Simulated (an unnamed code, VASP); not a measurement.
## One calculation of Pt3Cl, two programs

```
Pt Cl
1.0
     5.93208    0.00000    0.00000
    -2.96604    5.13733    0.00000
     0.00000    0.00000    4.76141
Pt Cl
6 2
Direct
  0.83300 0.66600 0.25000
  0.16700 0.83300 0.75000
  0.33400 0.16700 0.25000
  0.16700 0.33400 0.75000
  0.83300 0.16700 0.25000
  0.66600 0.83300 0.75000
  0.33333 0.66667 0.25000
  0.66667 0.33333 0.75000
```

Alike in both runs: task relaxation of cell and atoms; functional PBE; k mesh 3 × 3 × 4; occupations gaussian, width 0.1 eV; no spin polarisation.

|  | VASP | unnamed code |
| --- | --- | --- |
| version | VASP 6.6.1 | unnamed code |
| potentials or method | VASP PAW PBE potentials, release 64 (Pt, Cl) | scalar-relativistic, plane waves, PAW |
| plane-wave cutoff (eV) | 600 | 420 |
| valence electrons in the cell | 74 | 122 |

VASP gave:

| Item | Value |
| --- | --- |
| gap on the k mesh at the Fermi level, each at its own relaxed structure (eV) | none |
| relaxed volume (Å³/atom) | 17.65 |
| relaxed length of the cell vector where the two differ most in proportion (Å) | 6.767 |

Task: Which values does the unnamed code return?

Result: gap on the k mesh at the Fermi level, each at its own relaxed structure (eV): none; relaxed volume (Å³/atom): 17.53; relaxed length of the cell vector where the two differ most in proportion (Å): 6.722.

A gap of «none» marks a metal or a gap that the smearing closes. VASP's potentials hold 74 valence electrons a cell and the unnamed code's 122, so a difference there can come from the potentials and not from the codes.

The k mesh is coarse, so the values compare programs but aren't converged. Spin-orbit coupling is off throughout.

Cost of the runs:

- unnamed code: 85 s of wall time on 1 thread of an Arm Neoverse V2, started by `dft run input.yaml --threads 1 --pin off --max-ram 2560MiB --backend cpu --events-out ev --progress --plain --runs-dir out`.

Each time is that of a single run on a shared host, so it is rough. The unnamed code's time covers its whole relaxation, of 15 steps. The unnamed code was a development build. These times show the scale of the cost.
